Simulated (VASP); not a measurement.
# MgO (Fm-3m) in VASP: single point with LDA

Aim: the single point of MgO with LDA.

Program: VASP 6.6.1. These are calculated values, not measurements. Logs are shortened: lines on timing, memory, paths and dates and some standing lists are left out, and cuts for length are marked.

### Step 1. The cell of the first run

It takes space group Fm-3m (No. 225, cubic). The conventional cell has a = 4.159 Å, b = 4.159 Å, c = 4.159 Å, α = 90.00°, β = 90.00°, γ = 90.00°. Within 2.8 Å of Mg (site symmetry m-3m) lie 6 O at 2.08 Å. Within 2.8 Å of O (site symmetry m-3m) lie 6 Mg at 2.08 Å.

### Step 2. Single point, LDA

INCAR

```
PREC = Accurate
ENCUT = 840
EDIFF = 1E-6
ISMEAR = 1
SIGMA = 0.1
LREAL = False
LASPH = True
NELM = 120
ALGO = Normal
ISIF = 2
LWAVE = False
LCHARG = False
GGA = CA
NBANDS = 42
GGA_COMPAT = False
```

KPOINTS

```
regular mesh
0
Gamma
  8 8 8
```

POSCAR

```
MgO
1.0
    4.1591916552      0.0000000000      0.0000000000
    0.0000000000      4.1591916552      0.0000000000
    0.0000000000      0.0000000000      4.1591916552
Mg O
4 4
Direct
    0.0000000000      0.0000000000      0.0000000000
    0.0000000000      0.5000000000      0.5000000000
    0.5000000000      0.0000000000      0.5000000000
    0.5000000000      0.5000000000      0.0000000000
    0.5000000000      0.0000000000      0.0000000000
    0.5000000000      0.5000000000      0.5000000000
    0.0000000000      0.0000000000      0.5000000000
    0.0000000000      0.5000000000      0.0000000000
```

Potentials or basis: VASP PAW LDA potentials, release 64 (Mg_sv, O).

Launch:

```
> cat potpaw_LDA.64/Mg_sv/POTCAR potpaw_LDA.64/O/POTCAR > POTCAR
> mpirun -np 1 vasp_std > vasp.out
```

OUTCAR:

```text
PREC = Accurate
   ENCUT = 840
   EDIFF = 1E-6
   ISMEAR = 1
   LREAL = False
   LASPH = True
   NELM = 120
   ISIF = 2
   GGA = CA

 ion  position               nearest neighbor table
   1  0.000  0.000  0.000-   5 2.08   7 2.08   8 2.08   7 2.08   8 2.08   5 2.08
   2  0.000  0.500  0.500-   6 2.08   7 2.08   8 2.08   8 2.08   7 2.08   6 2.08
   3  0.500  0.000  0.500-   5 2.08   6 2.08   7 2.08   5 2.08   6 2.08   7 2.08
   4  0.500  0.500  0.000-   5 2.08   6 2.08   8 2.08   6 2.08   5 2.08   8 2.08
   5  0.500  0.000  0.000-   1 2.08   3 2.08   4 2.08   3 2.08   4 2.08   1 2.08
   6  0.500  0.500  0.500-   2 2.08   3 2.08   4 2.08   4 2.08   3 2.08   2 2.08
   7  0.000  0.000  0.500-   1 2.08   2 2.08   3 2.08   1 2.08   2 2.08   3 2.08
   8  0.000  0.500  0.000-   1 2.08   2 2.08   4 2.08   2 2.08   1 2.08   4 2.08

  LATTYP: Found a simple cubic cell.
 ALAT       =     4.1591916552

  Lattice vectors:

 A1 = (   4.1591916552,   0.0000000000,   0.0000000000)
 A2 = (   0.0000000000,   4.1591916552,   0.0000000000)
 A3 = (   0.0000000000,   0.0000000000,   4.1591916552)

Analysis of symmetry for initial positions (statically):
=====================================================================
 Subroutine PRICEL returns following result:

  LATTYP: Found a face centered cubic cell.
 ALAT       =     4.1591916552

  Lattice vectors:

 A1 = (   2.0795958276,  -2.0795958276,   0.0000000000)
 A2 = (   2.0795958276,   0.0000000000,   2.0795958276)
 A3 = (   0.0000000000,  -2.0795958276,   2.0795958276)

   4 primitive cells build up your supercell.

 Routine SETGRP: Setting up the symmetry group for a
 simple cubic supercell.

 Subroutine GETGRP returns: Found 48 space group operations
 (whereof 48 operations were pure point group operations)
 out of a pool of 48 trial point group operations.

The static configuration has the point symmetry O_h .

Analysis of symmetry for dynamics (positions and initial velocities):
=====================================================================
 Subroutine PRICEL returns following result:

  LATTYP: Found a face centered cubic cell.
 ALAT       =     4.1591916552

  Lattice vectors:

 A1 = (   2.0795958276,  -2.0795958276,   0.0000000000)
 A2 = (   2.0795958276,   0.0000000000,   2.0795958276)
 A3 = (   0.0000000000,  -2.0795958276,   2.0795958276)

   4 primitive cells build up your supercell.

[... 111 lines left out ...]
   IBRION =     -1    ionic relax: 0-MD 1-quasi-New 2-CG
   NFREE  =      0    steps in history (QN), initial steepest desc. (CG)
   ISIF   =      2    stress and relaxation
   ISYM   =      2    0-nonsym 1-usesym 2-fastsym
   POTIM  = 0.5000    time-step for ionic-motion
   TEBEG  =    0.0;   TEEND  =   0.0 temperature during run
   PSTRESS=    0.0 pullay stress
   NELECT =      64.0000    total number of electrons
   NUPDOWN=      -1.0000    fix difference up-down
   EMIN   =  10.00;   EMAX   =-10.00  energy-range for DOS
   EFERMI =   0.00;   METHOD = LEGACY
   ISMEAR =     1;   SIGMA  =   0.10  broadening in eV -4-tet -1-fermi 0-gaus
   EFERMI_NEDOS =   21; number of points for ismear=-14 and -15
   IALGO  =     38    algorithm
   IMIX   =      4    mixing-type and parameters
     AMIX     =   0.40;   BMIX     =  1.00
     AMIX_MAG =   1.60;   BMIX_MAG =  1.00
  volume/ion in A,a.u.               =       8.99        60.69
  Fermi-wavevector in a.u.,A,eV,Ry     =   1.574439  2.975259 33.726921  2.478859
  Thomas-Fermi vector in A             =   2.675573
   LORBIT       =      0    0 simple, 1 ext, 2 COOP (PROOUT), +10 PAW based schemes
   GGA     = CA    functional components
   LHFCALC =     F    Hartree Fock is set to
   AEXX    =    0.0000 exact exchange contribution
   IVDW    =     0    specifies the selected vdW correction
   LEPSILON=     F    determine dielectric tensor
   LRPA    =     F    only Hartree local field effects (RPA)
 non-spin polarized calculation
 Methfessel and Paxton  Order N= 1 SIGMA  =   0.10
  energy-cutoff  :      840.00
  volume of cell :       71.95
 maximum number of plane-waves:      4012
 NGX is ok and might be reduce to    40

 number of electron      63.9999996 magnetization

 Free energy of the ion-electron system (eV)
  ---------------------------------------------------
  ext. energy  EPLUGINS =         0.00000000
  ---------------------------------------------------
  free energy    TOTEN  =       -52.93323097 eV

  energy without entropy =      -52.93410774  energy(sigma->0) =      -52.93352323

 E-fermi :   2.8839     XC(G=0): -12.1305

 val. band max:        2.8597499185   @ k =   0.0000   0.0000   0.0000
 cond. band min:       7.9053311754   @ k =   0.0000   0.0000   0.0000
 fundamental gap:      5.0455812569
 Fermi energy:         2.8839218384

 k-point     1 :       0.0000    0.0000    0.0000
  band No.  band energies     occupation
      1     -68.3537      2.00000
      2     -68.3385      2.00000
      3     -68.3385      2.00000
      4     -68.3385      2.00000
      5     -35.8999      2.00000
      6     -35.8999      2.00000
[... 1069 lines left out ...]
     41      16.6121      0.00000
     42      16.6228      0.00000

 [... further k-points ...]

------------------------ aborting loop because EDIFF is reached ----------------------------------------

  FORCE on cell =-STRESS in cart. coord.  units (eV):
  Direction    XX          YY          ZZ          XY          YZ          ZX
  --------------------------------------------------------------------------------------
  -------------------------------------------------------------------------------------
  Total        0.3030853      0.3030853      0.3030853     -0.0000000     -0.0000000      0.0000000
  in kB        6.7491444      6.7491444      6.7491444     -0.0000000     -0.0000000      0.0000000
  external PRESSURE =       6.7491444 kB  Pullay stress =       0.0000000 kB

 VOLUME and BASIS-vectors are now :
 -----------------------------------------------------------------------------
  energy-cutoff  :      840.00
  volume of cell :       71.95
      direct lattice vectors                 reciprocal lattice vectors
     4.159191655  0.000000000  0.000000000     0.240431334  0.000000000  0.000000000
     0.000000000  4.159191655  0.000000000     0.000000000  0.240431334  0.000000000
     0.000000000  0.000000000  4.159191655     0.000000000  0.000000000  0.240431334

 POSITION                                       TOTAL-FORCE (eV/Angst)
 -----------------------------------------------------------------------------------
      0.00000      0.00000      0.00000        -0.000000      0.000000      0.000000
      0.00000      2.07960      2.07960         0.000000      0.000000     -0.000000
      2.07960      0.00000      2.07960        -0.000000      0.000000      0.000000
      2.07960      2.07960      0.00000         0.000000     -0.000000     -0.000000
      2.07960      0.00000      0.00000         0.000000     -0.000000     -0.000000
      2.07960      2.07960      2.07960        -0.000000     -0.000000     -0.000000
      0.00000      0.00000      2.07960        -0.000000      0.000000      0.000000
      0.00000      2.07960      0.00000        -0.000000     -0.000000     -0.000000
 -----------------------------------------------------------------------------------
    total drift:                               -0.000000      0.000000     -0.000000

  FREE ENERGIE OF THE ION-ELECTRON SYSTEM (eV)
  ---------------------------------------------------
  free  energy   TOTEN  =       -52.9332309726 eV

  energy  without entropy=      -52.9341077443  energy(sigma->0) =      -52.93352323
```

stdout:

```text
POSCAR found type information on POSCAR MgO
 POSCAR found :  2 types and       8 ions
 scaLAPACK will be used
 LDA part: xc-table for (Slater(with rela. corr.)+CA(PZ))
 , standard interpolation
 POSCAR, INCAR and KPOINTS ok, starting setup
 FFT: planning ... GRIDC
 FFT: planning ... GRID_SOFT
 FFT: planning ... GRID
 WAVECAR not read
 entering main loop
```

It took 2 min on 1 thread of AMD EPYC 7R13 (Zen 3), shared host; peak memory 0.26 GiB.

What came out:

* Free energy: -52.9332 eV
* Pressure: 0.7 GPa
* Band gap on the k mesh: 5.05 eV

Levels at points of the mesh, in eV from the valence-band top:
| k point | band 30 | band 31 | band 32 | band 33 | band 34 | band 35 |
| --- | --- | --- | --- | --- | --- | --- |
| (0.00, 0.00, 0.00) | 0.00 | 0.00 | 0.00 | 5.05 | 8.93 | 8.93 |
| (0.50, 0.00, 0.00) | -0.78 | -0.78 | -0.78 | 8.36 | 8.36 | 11.02 |
| (0.50, 0.50, 0.00) | -0.71 | -0.71 | -0.71 | 9.69 | 9.69 | 9.69 |
| (0.50, 0.50, 0.50) | -0.71 | -0.71 | -0.71 | 7.98 | 7.98 | 7.98 |

A k mesh can miss the band edges.
